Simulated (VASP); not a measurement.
# K (Im-3m) in VASP: a series of runs

K is run at these levels: LDA; tasks: relaxation of cell and atoms, single point.

All numbers are computed with VASP 6.6.1; they aren't measurements. Logs are shortened: lines on timing, memory, paths and dates and some standing lists are left out, and cuts for length are marked.

### Step 1. The cell of the first run

The structure is cubic, space group Im-3m (No. 229). Conventional cell: a = 5.225 Å, b = 5.225 Å, c = 5.225 Å, α = 90.00°, β = 90.00°, γ = 90.00°.

### Step 2. Relaxation of cell and atoms, LDA

INCAR

```
PREC = Accurate ; ENCUT = 500
EDIFF = 1E-7 ; ISMEAR = 0
SIGMA = 0.02 ; LREAL = F
LASPH = T ; NELM = 120
ALGO = Normal ; ISIF = 3
LWAVE = F ; LCHARG = F
IBRION = 2 ; NSW = 80
EDIFFG = -0.01 ; GGA_COMPAT = F
NELMIN = 4
```

KPOINTS

```
Automatic mesh
0
Gamma
  6 6 6
```

POSCAR

```
K
1.0
    4.5249830000      0.0000000000      0.0000000000
   -1.5083276194      4.2661949021      0.0000000000
   -1.5083276194     -2.1330973508      3.6946332206
K
1
Direct
    0.0000000000      0.0000000000      0.0000000000
```

Potentials or basis: VASP PAW LDA potentials, release 64 (K_sv).

On the command line:

```
cat potpaw_LDA.64/K_sv/POTCAR > POTCAR
mpirun -np 1 vasp_std > vasp.out
```

OUTCAR:

```text
PREC = Accurate
   ENCUT = 500
   EDIFF = 1E-7
   ISMEAR = 0
   LREAL = F
   LASPH = T
   NELM = 120
   ISIF = 3
   IBRION = 2
   NSW = 80
   EDIFFG = -0.01
   NELMIN = 4

 ion  position               nearest neighbor table
   1  0.000  0.000  0.000-

  LATTYP: Found a body centered cubic cell.
 ALAT       =     5.2250003062

  Lattice vectors:

 A1 = (   4.5249830000,   0.0000000000,   0.0000000000)
 A2 = (  -1.5083276194,   4.2661949021,   0.0000000000)
 A3 = (  -1.5083276194,  -2.1330973508,   3.6946332206)

Analysis of symmetry for initial positions (statically):
=====================================================================
 Subroutine PRICEL returns:
 Original cell was already a primitive cell.

 Routine SETGRP: Setting up the symmetry group for a
 body centered cubic supercell.

 Subroutine GETGRP returns: Found 48 space group operations
 (whereof 48 operations were pure point group operations)
 out of a pool of 48 trial point group operations.

The static configuration has the point symmetry O_h .

Analysis of symmetry for dynamics (positions and initial velocities):
=====================================================================
 Subroutine PRICEL returns:
 Original cell was already a primitive cell.

 Routine SETGRP: Setting up the symmetry group for a
 body centered cubic supercell.

 Subroutine GETGRP returns: Found 48 space group operations
 (whereof 48 operations were pure point group operations)
 out of a pool of 48 trial point group operations.

The dynamic configuration has the point symmetry O_h .

 Subroutine INISYM returns: Found 48 space group operations
 (whereof 48 operations are pure point group operations),
 and found     1 'primitive' translations

----------------------------------------------------------------------------------------

                                     Primitive cell

  volume of cell :      71.3229

  direct lattice vectors                    reciprocal lattice vectors
     4.524983000  0.000000000  0.000000000     0.220995305  0.078133637  0.135331424
    -1.508327619  4.266194902  0.000000000     0.000000000  0.234400918  0.135331424
    -1.508327619 -2.133097351  3.694633221     0.000000000  0.000000000  0.270662862

  length of vectors
     4.524983000  4.524983000  4.524983000     0.270662862  0.270662862  0.270662862

[... 75 lines left out ...]
   ISIF   =      3    stress and relaxation
   ISYM   =      2    0-nonsym 1-usesym 2-fastsym
   POTIM  = 0.5000    time-step for ionic-motion
   TEBEG  =    0.0;   TEEND  =   0.0 temperature during run
   PSTRESS=    0.0 pullay stress
   NELECT =       9.0000    total number of electrons
   NUPDOWN=      -1.0000    fix difference up-down
   EMIN   =  10.00;   EMAX   =-10.00  energy-range for DOS
   EFERMI =   0.00;   METHOD = LEGACY
   ISMEAR =     0;   SIGMA  =   0.02  broadening in eV -4-tet -1-fermi 0-gaus
   EFERMI_NEDOS =   21; number of points for ismear=-14 and -15
   IALGO  =     38    algorithm
   IMIX   =      4    mixing-type and parameters
     AMIX     =   0.40;   BMIX     =  1.00
     AMIX_MAG =   1.60;   BMIX_MAG =  1.00
  volume/ion in A,a.u.               =      71.32       481.31
  Fermi-wavevector in a.u.,A,eV,Ry     =   0.821131  1.551713  9.173821  0.674257
  Thomas-Fermi vector in A             =   1.932236
   LORBIT       =      0    0 simple, 1 ext, 2 COOP (PROOUT), +10 PAW based schemes
   GGA     = CA    functional components
   LHFCALC =     F    Hartree Fock is set to
   AEXX    =    0.0000 exact exchange contribution
   IVDW    =     0    specifies the selected vdW correction
   LEPSILON=     F    determine dielectric tensor
   LRPA    =     F    only Hartree local field effects (RPA)
 conjugate gradient relaxation of ions
 non-spin polarized calculation
 Gauss-broadening in eV      SIGMA  =   0.02
  energy-cutoff  :      500.00
  volume of cell :       71.32
 maximum number of plane-waves:      1865
 NGX is ok and might be reduce to    36

--------------------------------------- Ionic step        1  -------------------------------------------

 number of electron       9.0000000 magnetization

 Free energy of the ion-electron system (eV)
  ---------------------------------------------------
  ext. energy  EPLUGINS =         0.00000000
  ---------------------------------------------------
  free energy    TOTEN  =        -1.13057442 eV

  energy without entropy =       -1.12809775  energy(sigma->0) =       -1.12933609

------------------------ aborting loop because EDIFF is reached ----------------------------------------

  FORCE on cell =-STRESS in cart. coord.  units (eV):
  Direction    XX          YY          ZZ          XY          YZ          ZX
  --------------------------------------------------------------------------------------
  -------------------------------------------------------------------------------------
  Total       -0.1666572     -0.1666572     -0.1666572     -0.0000000     -0.0000000     -0.0000000
  in kB       -3.7437397     -3.7437397     -3.7437398     -0.0000000     -0.0000001     -0.0000001
  external PRESSURE =      -3.7437397 kB  Pullay stress =       0.0000000 kB
[... 57 lines left out ...]
--------------------------------------- Ionic step        3  -------------------------------------------

 number of electron       9.0000001 magnetization

 E-fermi :  -0.0009     XC(G=0):  -6.1946

 val. band max:       -0.2865833999   @ k =   0.1667   0.1667   0.1667
 cond. band min:       0.0012865857   @ k =   0.3333   0.1667   0.0000
 fundamental gap:      0.2878699856
 Fermi energy:        -0.0009381233

 k-point     1 :       0.0000    0.0000    0.0000
  band No.  band energies     occupation
      1     -31.7800      2.00000
      2     -15.4486      2.00000
      3     -15.4486      2.00000
      4     -15.4486      2.00000
      5      -2.3780      2.00000
      6       4.2369      0.00000
      7       4.2369      0.00000
      8       4.2369      0.00000
[... 197 lines left out ...]
--------------------------------------- Ionic step        4  -------------------------------------------

 number of electron       9.0000001 magnetization

 Free energy of the ion-electron system (eV)
  ---------------------------------------------------
  ext. energy  EPLUGINS =         0.00000000
  ---------------------------------------------------
  free energy    TOTEN  =        -1.13931827 eV

  energy without entropy =       -1.13684160  energy(sigma->0) =       -1.13807993

 E-fermi :   0.0250     XC(G=0):  -6.2236

 val. band max:       -0.2615190114   @ k =   0.1667   0.1667   0.1667
 cond. band min:       0.0272163406   @ k =   0.3333   0.1667   0.0000
 fundamental gap:      0.2887353521
 Fermi energy:         0.0249916316

 k-point     1 :       0.0000    0.0000    0.0000
  band No.  band energies     occupation
      1     -31.7491      2.00000
      2     -15.4165      2.00000
      3     -15.4165      2.00000
      4     -15.4165      2.00000
      5      -2.3684      2.00000
      6       4.2716      0.00000
      7       4.2716      0.00000
      8       4.2716      0.00000
[... 191 lines left out ...]
  FREE ENERGIE OF THE ION-ELECTRON SYSTEM (eV)
  ---------------------------------------------------
  free  energy   TOTEN  =        -1.1393182701 eV

  energy  without entropy=       -1.1368415960  energy(sigma->0) =       -1.13807993

 reached required accuracy - stopping structural energy minimisation
```

OSZICAR:

```text
N       E                     dE             d eps       ncg     rms          rms(c)
DAV:   1     0.523163320430E+02    0.52316E+02   -0.36618E+03   256   0.847E+02
DAV:   2     0.436811066316E+00   -0.51880E+02   -0.51624E+02   256   0.234E+02
DAV:   3    -0.110989521516E+01   -0.15467E+01   -0.15467E+01   432   0.372E+01
[... 33 lines left out ...]
DAV:   3    -0.113915157148E+01    0.16669E-02   -0.62479E-03   352   0.798E-01    0.208E-01
DAV:   4    -0.113928586829E+01   -0.13430E-03   -0.58202E-04   400   0.217E-01    0.501E-02
DAV:   5    -0.113931672829E+01   -0.30860E-04   -0.28121E-04   416   0.124E-01    0.194E-02
DAV:   6    -0.113931831761E+01   -0.15893E-05   -0.62873E-06   360   0.255E-02    0.301E-03
DAV:   7    -0.113931827015E+01    0.47460E-07   -0.14141E-07   272   0.349E-03
   4 F= -.11393183E+01 E0= -.11380799E+01  d E =-.874385E-02
```

It took 23 s on 1 thread of Intel Xeon (Emerald Rapids), shared host; peak memory 0.18 GiB.

What came out:

```
Free energy                           : -1.1393 eV
Relaxed volume                        : 64.36 Å³/atom
Relaxed cell                          : a = 4.373 Å, b = 4.373 Å, c = 4.373 Å, α = 109.47°, β = 109.47°, γ = 109.47°
Space group after relaxing (to 0.1 Å) : Im-3m (No. 229)
Energy gained by relaxing             : 8.7 meV/atom
Ionic steps                           : 4
Pressure after relaxing               : 0.0 GPa
Band gap on the k mesh                : zero (an odd number of electrons rules out a gap without spin polarisation)
```

Step by step:
```tsv
step	energy change (eV)	largest force (eV/Å)	pressure (GPa)	volume (Å³)
1	0.0000	0.0000	-0.37	71.32
2	-0.0036	0.0000	-0.30	69.62
3	-0.0087	0.0000	-0.04	65.05
4	-0.0087	0.0000	0.01	64.36
```

Final structure:
```cif
data_structure
_symmetry_space_group_name_H-M 'P 1'
_symmetry_Int_Tables_number 1
_cell_length_a 4.3728
_cell_length_b 4.3728
_cell_length_c 4.3728
_cell_angle_alpha 109.471
_cell_angle_beta 109.471
_cell_angle_gamma 109.471
_cell_volume 64.36
loop_
_atom_site_label
_atom_site_type_symbol
_atom_site_fract_x
_atom_site_fract_y
_atom_site_fract_z
_atom_site_occupancy
K1 K 0.00000 0.00000 0.00000 1
```

### Step 3. Single point, LDA

This run uses another cell than the first one, of 64.75 Å³/atom.

INCAR

```
ALGO = Normal
EDIFF = 1E-6
ENCUT = 500
GGA_COMPAT = False
ISIF = 2
ISMEAR = 0
LASPH = True
LCHARG = False
LREAL = False
LWAVE = False
NBANDS = 10
NELM = 120
PREC = Accurate
SIGMA = 0.02
```

KPOINTS

```
k-points
0
Gamma
  6 6 6
```

POSCAR

```
K
1.0
    4.3815424333     -0.0000000243     -0.0000000420
   -1.4605141216      4.1309578303     -0.0000000420
   -1.4605141216     -2.0654788545      3.5775144580
K
1
Direct
    0.0000000000      0.0000000000      0.0000000000
```

Potentials or basis: VASP PAW LDA potentials, release 64 (K_sv).

On the command line:

```
cat potpaw_LDA.64/K_sv/POTCAR > POTCAR
mpirun -np 1 vasp_std > vasp.out
```

It took 8.2 s on 1 thread of Intel Xeon 8481C, shared host; peak memory 0.15 GiB.

It converged, with:

```
Free energy            : -1.1387 eV
Pressure               : 0.0 GPa
Band gap on the k mesh : zero (an odd number of electrons rules out a gap without spin polarisation)
```

Levels at points of the mesh, in eV from the Fermi level:
```
           k point  band 2  band 3  band 4  band 5  band 6  band 7
(0.00, 0.00, 0.00)  -15.44  -15.44  -15.44   -2.38    4.24    4.24
(0.50, 0.00, 0.00)  -15.55  -15.48  -15.44    0.36    0.77    3.08
(0.50, 0.50, 0.50)  -15.52  -15.52  -15.52    1.56    1.56    3.78
```

The gap in the log of VASP goes by the Fermi energy; the results here count the filled bands.